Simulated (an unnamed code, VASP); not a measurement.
## One calculation of P, two programs

Contents of INCAR:

```
PREC = Accurate ; ENCUT = 600
EDIFF = 1E-6 ; ISMEAR = -1
SIGMA = 0.1 ; LREAL = F
LASPH = T ; NELM = 60
ALGO = Normal ; ISIF = 3
LWAVE = F ; LCHARG = F
IBRION = 2 ; NSW = 80
EDIFFG = -0.01
```

File KPOINTS:

```
Automatic mesh
0
Gamma
  13 13 7
```

Contents of POSCAR:

```
P
1.0
    2.7818573800      0.0000000000      0.0000000000
   -1.3909286900      2.4091591608      0.0000000000
    0.0000000000      0.0000000000      4.5427731016
P
2
Direct
    0.3333333333      0.6666666667      0.2500000000
    0.6666666667      0.3333333333      0.7500000000
```

Input for the unnamed code:

```yaml
crystal:
  lattice:
    - [2.78185738, 0.0, 0.0]
    - [-1.39092869, 2.4091591608, 0.0]
    - [0.0, 0.0, 4.5427731016]
  atoms:
    - { symbol: P, position: [0.3333333333, 0.6666666667, 0.25] }
    - { symbol: P, position: [0.6666666667, 0.3333333333, 0.75] }
hamiltonian:
  xc: lda
  pseudopotentials:
    kind: paw
    paw:
      P: "pseudopotentials/P.paw"
basis:
  ecutwfc: 420
  fft_grid_basis: typed
kpoints:
  mp_grid: { grid: [13, 13, 7], shift: [0, 0, 0] }
magnetization:
  spin_polarized: false
scf:
  occupations: { method: fermi_dirac, width: 0.1 }
relax:
  max_steps: 60
  f_tol: 0.01
  cell: {}
output:
  write_density: true
  write_potential: true
  elf: true
  volumetric_format: npy
```

Alike in both runs: task relaxation of cell and atoms; functional LDA; k mesh 13 × 13 × 7; occupations fermi-dirac, width 0.1 eV; no spin polarisation.

```csv
,VASP,unnamed code
version,VASP 6.6.1,unnamed code
potentials or method,"VASP PAW LDA potentials, release 64 (P), cutoff 600 eV","plane waves (420 eV) with PAW, scalar-relativistic"
valence electrons in the cell,10,10
```

```csv
,VASP,unnamed code,unnamed code less VASP
relaxed volume (Å³/atom),14.32,14.34,+0.020
relaxed cell length with the largest relative difference (Å),3.222,3.224,+0.0016
```

LDA's correlation is that of Perdew and Zunger in VASP and of Perdew and Wang (1992) in the unnamed code.
